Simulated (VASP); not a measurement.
# PbF2: single point with PBE

Crystal: PbF2.

```
CELL_PARAMETERS angstrom
0.00000 3.08544 2.94581
3.08544 0.00000 2.94581
3.08544 3.08544 0.00000
ATOMIC_POSITIONS crystal
Pb 0.00000 0.00000 0.00000
F 0.25000 0.25000 0.25000
F 0.75000 0.75000 0.75000
```

This cell differs from its parent crystal: biaxial xy strain +4.7%.

```json
{
 "Program": "VASP 6.6.1",
 "Task": "single point",
 "Functional": "PBE",
 "Potentials or basis": "VASP PAW PBE potentials, release 64 (Pb_d, F)",
 "Cutoff": "600 eV",
 "k mesh": "8 × 8 × 8",
 "Occupations": "fermi-dirac, width 0.02 eV",
 "Spin": "no spin polarisation",
 "Dipole correction": "no",
 "Further INCAR settings": "ALGO = Normal; EDIFF = 1e-06; NBANDS = 21"
}
```

```yaml
Pressure: -2.6 GPa
Band_gap_on_the_k_mesh: 4.25 eV (least direct gap 4.50 eV)
```

Stress tensor (GPa, compression positive):
```
-3.40  0.00  0.00
 0.00 -3.40  0.00
 0.00  0.00 -0.89
```

Levels at points of the mesh, in eV from the valence-band top:
```
           k point  band 11  band 12  band 13  band 14  band 15  band 16  band 17  band 18
(0.00, 0.00, 0.00)    -2.06    -1.71    -1.71    -1.41     6.46     6.67     6.67    10.35
(0.50, 0.00, 0.00)    -2.18    -1.81    -1.75    -0.07     4.91     7.31     7.37    13.02
(0.50, 0.50, 0.00)    -1.29    -1.29    -1.10    -0.38     4.25     7.49     7.49     9.04
(0.50, 0.00, 0.50)    -1.32    -1.28    -1.11    -0.15     4.35     7.39     7.69     9.01
```

It took 62 s on 1 thread of Oxide Virtual Turin-like Processor (shared host), peak memory 0.21 GiB.

Caveat: the cell differs from its parent crystal (biaxial xy strain +4.7%); spin-orbit coupling is left out, which moves the levels of the heavy elements. A k mesh can miss the band edges.
